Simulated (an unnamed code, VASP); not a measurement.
## MgZrH4: VASP beside the unnamed code

```xyz
6
Lattice="4.3284 0.0000 0.0000 0.0000 4.3284 0.0000 0.0000 0.0000 3.5744" Properties=species:S:1:pos:R:3 pbc="T T T"
Mg    2.1642    2.1642    1.7872
Zr    0.0000    0.0000    1.7872
H     2.1642    2.1642    0.0000
H     0.0000    2.1642    0.0000
H     2.1642    0.0000    0.0000
H     0.0000    0.0000    0.0000
```

Alike in both runs: functional PBE; k mesh 3 × 3 × 3; occupations gaussian, width 0.15 eV; no spin polarisation.

The unnamed code relaxed the structure, and its values are those at the end. VASP's run is a single point on that final structure, the one shown.

```csv
,VASP,unnamed code
version,VASP 6.6.1,unnamed code
potentials or method,"VASP PAW PBE potentials, release 64 (Mg, Zr_sv, H)","scalar-relativistic, plane waves, PAW"
plane-wave cutoff (eV),600,420
valence electrons in the cell,18,26
```

|  | VASP | unnamed code | unnamed code less VASP |
| --- | --- | --- | --- |
| gap on the k mesh at the Fermi level (eV) | none | none | - |
| pressure (GPa) | 0.1 | 0.1 | +0.03 |

A gap of «none» marks a metal or a gap that the smearing closes. VASP's potentials hold 18 valence electrons a cell and the unnamed code's 26, so a difference there can come from the potentials and not from the codes.

The k mesh is coarse, so the values compare programs but aren't converged.

Run times:

|  | VASP | unnamed code |
| --- | --- | --- |
| wall time | not given | 4.7 s |
| run on | 1 core | 1 thread |
| processor | AMD EPYC 7R13 (Zen 3) | Intel Xeon 6975P-C (Granite Rapids) |
| launch command | `mpirun -np 1 vasp_std > vasp.out` | `dft run input.yaml --threads 1 --pin off --max-ram 2560MiB --backend cpu --events-out ev --progress --plain --runs-dir out` |

Each time is that of a single run on a host shared with other jobs, which can slow it. The unnamed code's time covers its whole relaxation, of 9 steps. The unnamed code was a development build.
